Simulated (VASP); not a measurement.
Runs of VASP 6.6.1 on AlGaAs2. The structure is that of space group P-4m2 (No. 115), or close to it. The cells are those of the table. 

```csv
level,cell,gap on the mesh (eV),pressure (GPa),largest force (eV/Å)
r2SCAN,"a = 3.975, b = 3.975, c = 5.605 Å, 4 atoms",1.56,2.4,0.01
PBE,"a = 4.021, b = 4.021, c = 5.665 Å, 4 atoms",1.06,2.3,0.01
PBE,"a = 4.102, b = 4.102, c = 5.779 Å, 4 atoms",0.68,-1.6,0.01
r2SCAN,"a = 3.934, b = 3.934, c = 5.547 Å, 4 atoms",1.66,5.3,-
PBE,"a = 4.062, b = 4.062, c = 5.722 Å, 4 atoms",0.87,0.2,-
PBE,"a = 4.016, b = 4.016, c = 5.662 Å, 4 atoms",1.07,(b),0.06
PBE,"a = 4.141, b = 4.141, c = 5.835 Å, 4 atoms",0.49,-3.1,(a)
PBE,"a = 3.979, b = 3.979, c = 5.605 Å, 4 atoms",1.16,4.8,0.01
```

Alike in all rows: task single point; potentials or basis VASP PAW PBE potentials, release 64 (Al, As, Ga_d); no spin polarisation; k mesh 6 × 6 × 4; cutoff (eV) 520; smearing gaussian 0.01 eV.

Q: Estimate the missing entries.

A: (a) 0.02; (b) 2.5.

Caveats: the PAW data sets were made with another functional, which shifts forces and pressure a little (some runs).

A k mesh can miss the band edges, and the runs leave out spin-orbit coupling on As, Ga.

Wall times with 4 atoms in the input: PBE single point (6 runs), 27 to 31 s each; r2SCAN single point (2 runs), 2 to 2.2 min each. They ran on one MPI rank of AMD EPYC 9R45 (Zen 5). Launch command: `mpirun -np 1 vasp_std > vasp.out`. This isn't a like-for-like benchmark. The hosts were shared with other jobs.
